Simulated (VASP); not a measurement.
Crystal: LiF (rocksalt type).

```
Li F
1.0
     0.00000    2.03405    2.03405
     2.03405    0.00000    2.03405
     2.03405    2.03405    0.00000
Li F
1 1
Direct
  0.00000 0.00000 0.00000
  0.50000 0.50000 0.50000
```

Program: VASP 6.6.1. Alike in all runs: no spin polarisation; cell as given; k mesh 14 × 14 × 14; cutoff (eV) 520; smearing fermi-dirac 0.03 eV.

Question: Order these runs on this cell by their band gap on the k mesh, lowest first.
A. level PBE; potentials or basis VASP PAW PBE potentials, release 64 (Li_sv, F)
B. level LDA; potentials or basis VASP PAW LDA potentials, release 64 (Li_sv, F)
C. level r2SCAN; potentials or basis VASP PAW PBE potentials, release 64 (Li_sv, F)

Answer: B (8.57 eV), A (8.83 eV), C (9.98 eV).

A k mesh can miss the band edges.

Cost: 3 timed runs behind this (inputs of 2 atoms) took 9.7 to 48 s of wall time each, on one MPI rank of Intel Xeon Platinum 8488C (Sapphire Rapids). The hosts were shared with other jobs, which can slow a run.
